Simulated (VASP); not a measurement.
# Sr (Im-3m) in VASP: further runs

Sr is run at these levels: PBE; tasks: single point.

All numbers are computed with VASP 6.6.1; they aren't measurements. Logs are shortened: lines on timing, memory, paths and dates and some standing lists are left out, and cuts for length are marked.

## (1) The cell of the first run

Symmetry: Im-3m, No. 229, cubic system. Conventional cell: a = 4.666 Å, b = 4.666 Å, c = 4.666 Å, α = 90.00°, β = 90.00°, γ = 90.00°. Within 5.3 Å of Sr (site symmetry m-3m) lie 14 Sr at 4.04 to 4.67 Å.

This isn't the form of Sr at room conditions, which is fcc.

## (2) Single point, PBE

File INCAR:

```
SYSTEM = Sr
PREC = Accurate ; ENCUT = 520
EDIFF = 1E-6 ; ISMEAR = -1
SIGMA = 0.06122561905347299 ; LREAL = .False.
LASPH = .True. ; NELM = 60
ALGO = Normal ; ISIF = 2
LWAVE = .False. ; LCHARG = .False.
GGA = PE ; NBANDS = 11
```

File KPOINTS:

```
regular mesh
0
Gamma
  32 32 32
  0 0 0
```

File POSCAR:

```
Sr
1.0
   -2.3332305480      2.3332305480      2.3332305480
    2.3332305480     -2.3332305480      2.3332305480
    2.3332305480      2.3332305480     -2.3332305480
Sr
1
Direct
    0.0000000000      0.0000000000      0.0000000000
```

Potentials or basis: VASP PAW PBE potentials, release 64 (Sr_sv).

Command:

```bash
$ cat potpaw_PBE.64/Sr_sv/POTCAR > POTCAR
$ mpirun -np 1 vasp_std > vasp.out
```

OUTCAR:

```text
SYSTEM = Sr
   PREC = Accurate
   ENCUT = 520
   EDIFF = 1E-6
   ISMEAR = -1
   LREAL = .False.
   LASPH = .True.
   NELM = 60
   ISIF = 2
   GGA = PE

 ion  position               nearest neighbor table
   1  0.000  0.000  0.000-

  LATTYP: Found a body centered cubic cell.
 ALAT       =     4.6664610960

  Lattice vectors:

 A1 = (  -2.3332305480,   2.3332305480,   2.3332305480)
 A2 = (   2.3332305480,  -2.3332305480,   2.3332305480)
 A3 = (   2.3332305480,   2.3332305480,  -2.3332305480)

Analysis of symmetry for initial positions (statically):
=====================================================================
 Subroutine PRICEL returns:
 Original cell was already a primitive cell.

 Routine SETGRP: Setting up the symmetry group for a
 body centered cubic supercell.

 Subroutine GETGRP returns: Found 48 space group operations
 (whereof 48 operations were pure point group operations)
 out of a pool of 48 trial point group operations.

The static configuration has the point symmetry O_h .

Analysis of symmetry for dynamics (positions and initial velocities):
=====================================================================
 Subroutine PRICEL returns:
 Original cell was already a primitive cell.

 Routine SETGRP: Setting up the symmetry group for a
 body centered cubic supercell.

 Subroutine GETGRP returns: Found 48 space group operations
 (whereof 48 operations were pure point group operations)
 out of a pool of 48 trial point group operations.

The dynamic configuration has the point symmetry O_h .

 Subroutine INISYM returns: Found 48 space group operations
 (whereof 48 operations are pure point group operations),
 and found     1 'primitive' translations

----------------------------------------------------------------------------------------

                                     Primitive cell

  volume of cell :      50.8081

  direct lattice vectors                    reciprocal lattice vectors
    -2.333230548  2.333230548  2.333230548     0.000000000  0.214295154  0.214295154
     2.333230548 -2.333230548  2.333230548     0.214295154  0.000000000  0.214295154
     2.333230548  2.333230548 -2.333230548     0.214295154  0.214295154  0.000000000

  length of vectors
     4.041273855  4.041273855  4.041273855     0.303059113  0.303059113  0.303059113

  position of ions in fractional coordinates (direct lattice)
     0.000000000  0.000000000  0.000000000

  ion indices of the primitive-cell ions
   primitive index   ion index
                 1           1

----------------------------------------------------------------------------------------

 KPOINTS: regular mesh

Automatic generation of k-mesh.
 Grid dimensions read from file:
 generate k-points for:   32   32   32

 Generating k-lattice:

  Cartesian coordinates                     Fractional coordinates (reciprocal lattice)
     0.000000000  0.006696724  0.006696724     0.031250000  0.000000000  0.000000000
     0.006696724  0.000000000  0.006696724     0.000000000  0.031250000  0.000000000
     0.006696724  0.006696724  0.000000000     0.000000000  0.000000000  0.031250000

  Length of vectors
     0.009470597  0.009470597  0.009470597

  Shift w.r.t. Gamma in fractional coordinates (k-lattice)
     0.000000000  0.000000000  0.000000000

 Subroutine IBZKPT returns following result:
 ===========================================

 Found    897 irreducible k-points:

 Following reciprocal coordinates:
            Coordinates               Weight
  0.000000  0.000000  0.000000      1.000000
  0.031250  0.000000  0.000000     12.000000
  0.062500  0.000000  0.000000     12.000000
  0.093750  0.000000  0.000000     12.000000
  0.125000  0.000000  0.000000     12.000000
  0.156250  0.000000  0.000000     12.000000
[... 16 lines left out ...]
  0.187500  0.031250  0.000000     48.000000
  0.218750  0.031250  0.000000     48.000000
 [... further k-points ...]
   k-points           NKPTS =    897   k-points in BZ     NKDIM =    897   number of bands    NBANDS=     11
   number of dos      NEDOS =    301   number of ions     NIONS =      1
   total plane-waves  NPLWV =  27000
   dimension x,y,z NGX =    30 NGY =   30 NGZ =   30
   dimension x,y,z NGXF=    60 NGYF=   60 NGZF=   60
   ions per type =               1
   NGX,Y,Z   is equivalent  to a cutoff of  12.34, 12.34, 12.34 a.u.
   NGXF,Y,Z  is equivalent  to a cutoff of  24.68, 24.68, 24.68 a.u.
 SYSTEM =  Sr
   PREC   = accura    normal or accurate (medium, high low for compatibility)
   ISTART =      0    job   : 0-new  1-cont  2-samecut
   ICHARG =      2    charge: 1-file 2-atom 10-const
   ISPIN  =      1    spin polarized calculation?
   LNONCOLLINEAR =      F non collinear calculations
   LSORBIT =      F    spin-orbit coupling
   LASPH  =      T    aspherical Exc in radial PAW
   ENCUT  =  520.0 eV  38.22 Ry    6.18 a.u.   7.51  7.51  7.51*2*pi/ulx,y,z
   NELM   =     60;   NELMIN=  2; NELMDL= -5     # of ELM steps
   EDIFF  = 0.1E-05   stopping-criterion for ELM
   LREAL  =      F    real-space projection
   EDIFFG = 0.1E-04   stopping-criterion for IOM
   NSW    =      0    number of steps for IOM
   IBRION =     -1    ionic relax: 0-MD 1-quasi-New 2-CG
   NFREE  =      0    steps in history (QN), initial steepest desc. (CG)
   ISIF   =      2    stress and relaxation
   ISYM   =      2    0-nonsym 1-usesym 2-fastsym
   POTIM  = 0.5000    time-step for ionic-motion
   TEBEG  =    0.0;   TEEND  =   0.0 temperature during run
   PSTRESS=    0.0 pullay stress
   NELECT =      10.0000    total number of electrons
   NUPDOWN=      -1.0000    fix difference up-down
   EMIN   =  10.00;   EMAX   =-10.00  energy-range for DOS
   EFERMI =   0.00;   METHOD = LEGACY
   ISMEAR =    -1;   SIGMA  =   0.06  broadening in eV -4-tet -1-fermi 0-gaus
   EFERMI_NEDOS =   21; number of points for ismear=-14 and -15
   IALGO  =     38    algorithm
   IMIX   =      4    mixing-type and parameters
     AMIX     =   0.40;   BMIX     =  1.00
     AMIX_MAG =   1.60;   BMIX_MAG =  1.00
  volume/ion in A,a.u.               =      50.81       342.87
  Fermi-wavevector in a.u.,A,eV,Ry     =   0.952278  1.799545 12.338223  0.906834
  Thomas-Fermi vector in A             =   2.080826
   LORBIT       =      0    0 simple, 1 ext, 2 COOP (PROOUT), +10 PAW based schemes
   GGA     = PE    functional components
   LHFCALC =     F    Hartree Fock is set to
   AEXX    =    0.0000 exact exchange contribution
   IVDW    =     0    specifies the selected vdW correction
   LEPSILON=     F    determine dielectric tensor
   LRPA    =     F    only Hartree local field effects (RPA)
 non-spin polarized calculation
  energy-cutoff  :      520.00
  volume of cell :       50.81
 maximum number of plane-waves:      1417
   NGX = 15   NGY = 15   NGZ = 15

 number of electron      10.0000000 magnetization

 Free energy of the ion-electron system (eV)
  ---------------------------------------------------
  ext. energy  EPLUGINS =         0.00000000
  ---------------------------------------------------
  free energy    TOTEN  =        -1.63134257 eV

  energy without entropy =       -1.61790908  energy(sigma->0) =       -1.62462583

 E-fermi :   1.8445     XC(G=0):  -7.5915

 val. band max:        1.8430695952   @ k =   0.2812   0.2188   0.1562
 cond. band min:       1.8453273877   @ k =  -0.4375  -0.4688   0.2812
 fundamental gap:      0.0022577925
 Fermi energy:         1.8444825558

 k-point     1 :       0.0000    0.0000    0.0000
  band No.  band energies     occupation
      1     -34.5973      2.00000
      2     -16.4663      2.00000
      3     -16.4663      2.00000
      4     -16.4663      2.00000
      5      -1.8952      2.00000
      6       4.3356      0.00000
      7       4.3356      0.00000
      8       4.3356      0.00000
      9       5.7505      0.00000
     10       5.7505      0.00000
     11      10.2385      0.00000

 k-point     2 :       0.0312    0.0000    0.0000
  band No.  band energies     occupation
      1     -34.5971      2.00000
      2     -16.4690      2.00000
      3     -16.4672      2.00000
      4     -16.4663      2.00000
      5      -1.8771      2.00000
      6       4.3185      0.00000
      7       4.3260      0.00000
      8       4.3533      0.00000
      9       5.7205      0.00000
     10       5.7491      0.00000
     11      10.2792      0.00000

 k-point     3 :       0.0625    0.0000    0.0000
  band No.  band energies     occupation
      1     -34.5965      2.00000
      2     -16.4767      2.00000
      3     -16.4696      2.00000
      4     -16.4664      2.00000
      5      -1.8230      2.00000
      6       4.2687      0.00000
      7       4.2935      0.00000
      8       4.4063      0.00000
      9       5.6425      0.00000
     10       5.7454      0.00000
     11      10.3202      0.00000

 k-point     4 :       0.0938    0.0000    0.0000
  band No.  band energies     occupation
      1     -34.5954      2.00000
      2     -16.4892      2.00000
      3     -16.4737      2.00000
      4     -16.4664      2.00000
      5      -1.7337      2.00000
      6       4.1910      0.00000
      7       4.2288      0.00000
      8       4.4943      0.00000
      9       5.5465      0.00000
     10       5.7413      0.00000
     11      10.4082      0.00000
[... 239 lines left out ...]
 k-point    22 :       0.1562    0.0312    0.0000
  band No.  band energies     occupation
      1     -34.5913      2.00000
      2     -16.5390      2.00000
      3     -16.4888      2.00000
      4     -16.4675      2.00000
      5      -1.3547      2.00000
      6       3.8658      0.00000
      7       3.9089      0.00000
      8       4.8776      0.00000
      9       5.3863      0.00000
     10       5.7741      0.00000
     11      10.5763      0.00000

 k-point    23 :       0.1875    0.0312    0.0000
  band No.  band energies     occupation
      1     -34.5893      2.00000
      2     -16.5628      2.00000
      3     -16.4967      2.00000
      4     -16.4675      2.00000
      5      -1.1574      2.00000
      6       3.6657      0.00000
      7       3.7851      0.00000
      8       5.0814      0.00000
      9       5.3970      0.00000
     10       5.7962      0.00000
     11      10.4726      0.00000

 k-point    24 :       0.2187    0.0312    0.0000
  band No.  band energies     occupation
      1     -34.5872      2.00000
      2     -16.5878      2.00000
      3     -16.5051      2.00000
      4     -16.4676      2.00000
      5      -0.9360      2.00000
      6       3.4519      0.00000
      7       3.6623      0.00000
      8       5.3149      0.00000
      9       5.4350      0.00000
     10       5.8282      0.00000
     11      10.2401      0.00000

 [... further k-points ...]
[... 5 lines left out ...]
  --------------------------------------------------------------------------------------
  -------------------------------------------------------------------------------------
  Total        0.2533714      0.2533714      0.2533714     -0.0000000      0.0000000      0.0000000
  in kB        7.9897877      7.9897877      7.9897877     -0.0000000      0.0000000      0.0000000
  external PRESSURE =       7.9897877 kB  Pullay stress =       0.0000000 kB

 VOLUME and BASIS-vectors are now :
 -----------------------------------------------------------------------------
  energy-cutoff  :      520.00
  volume of cell :       50.81
      direct lattice vectors                 reciprocal lattice vectors
    -2.333230548  2.333230548  2.333230548     0.000000000  0.214295154  0.214295154
     2.333230548 -2.333230548  2.333230548     0.214295154  0.000000000  0.214295154
     2.333230548  2.333230548 -2.333230548     0.214295154  0.214295154  0.000000000

 POSITION                                       TOTAL-FORCE (eV/Angst)
 -----------------------------------------------------------------------------------
      0.00000      0.00000      0.00000        -0.000000     -0.000000      0.000000
 -----------------------------------------------------------------------------------
    total drift:                               -0.000000     -0.000000      0.000000

  FREE ENERGIE OF THE ION-ELECTRON SYSTEM (eV)
  ---------------------------------------------------
  free  energy   TOTEN  =        -1.6313425702 eV

  energy  without entropy=       -1.6179090836  energy(sigma->0) =       -1.62462583
```

Run time: 5.6 min. Hardware: 1 thread of Intel Xeon Platinum 8259CL at 2.50GHz (Skylake/Cascade Lake), shared host; peak memory 0.58 GiB.

What came out:

```yaml
Free_energy: -1.6313 eV
Pressure: 0.8 GPa
Band_gap_on_the_k_mesh: zero (bands 5 and 6 overlap by 0.62 eV)
```

Levels at points of the mesh, in eV from the Fermi level:
```
           k point  band 2  band 3  band 4  band 5  band 6  band 7  band 8  band 9
(0.00, 0.00, 0.00)  -18.31  -18.31  -18.31   -3.74    2.49    2.49    2.49    3.91
(0.50, 0.00, 0.00)  -18.57  -18.40  -18.31   -1.03    0.36    1.24    3.75    4.46
(0.50, 0.50, 0.50)  -18.50  -18.50  -18.50   -0.23   -0.23    3.97    3.97    3.97
```

## (3) Single point, PBE

This run uses another cell than the first one, of 51.89 Å³/atom.

File INCAR:

```
SYSTEM = Sr
ALGO = Normal
EDIFF = 1E-6
ENCUT = 520
GGA = PE
ISIF = 2
ISMEAR = -1
LASPH = .TRUE.
LCHARG = .FALSE.
LREAL = .FALSE.
LWAVE = .FALSE.
NBANDS = 11
NELM = 60
PREC = Accurate
SIGMA = 0.06122561905347299
```

File KPOINTS:

```
k-points
0
G
  32 32 32
  0 0 0
```

File POSCAR:

```
Sr
1.0
   -2.3496622904      2.3496622904      2.3496622904
    2.3496622904     -2.3496622904      2.3496622904
    2.3496622904      2.3496622904     -2.3496622904
Sr
1
Direct
    0.0000000000      0.0000000000      0.0000000000
```

Potentials or basis: VASP PAW PBE potentials, release 64 (Sr_sv).

Command:

```bash
$ cat potpaw_PBE.64/Sr_sv/POTCAR > POTCAR
$ mpirun -np 1 vasp_std > vasp.out
```

Wall time 6.2 min (1 thread of Intel Xeon Platinum 8259CL at 2.50GHz (Skylake/Cascade Lake), shared host); peak memory 0.59 GiB.

Results (log left out):

* Free energy: -1.6357 eV
* Pressure: 0.5 GPa
* Band gap on the k mesh: zero (bands 5 and 6 overlap by 0.58 eV)

Levels at points of the mesh, in eV from the Fermi level:
| k point | band 1 | band 2 | band 3 | band 4 | band 5 | band 6 | band 7 | band 8 | band 9 | band 10 |
| --- | --- | --- | --- | --- | --- | --- | --- | --- | --- | --- |
| (0.00, 0.00, 0.00) | -36.49 | -18.36 | -18.36 | -18.36 | -3.72 | 2.46 | 2.46 | 2.46 | 3.85 | 3.85 |
| (0.50, 0.00, 0.00) | -36.47 | -18.61 | -18.44 | -18.36 | -1.03 | 0.32 | 1.23 | 3.69 | 4.38 | 5.69 |
| (0.50, 0.50, 0.50) | -36.45 | -18.54 | -18.54 | -18.54 | -0.20 | -0.20 | 3.87 | 3.87 | 3.87 | 5.26 |
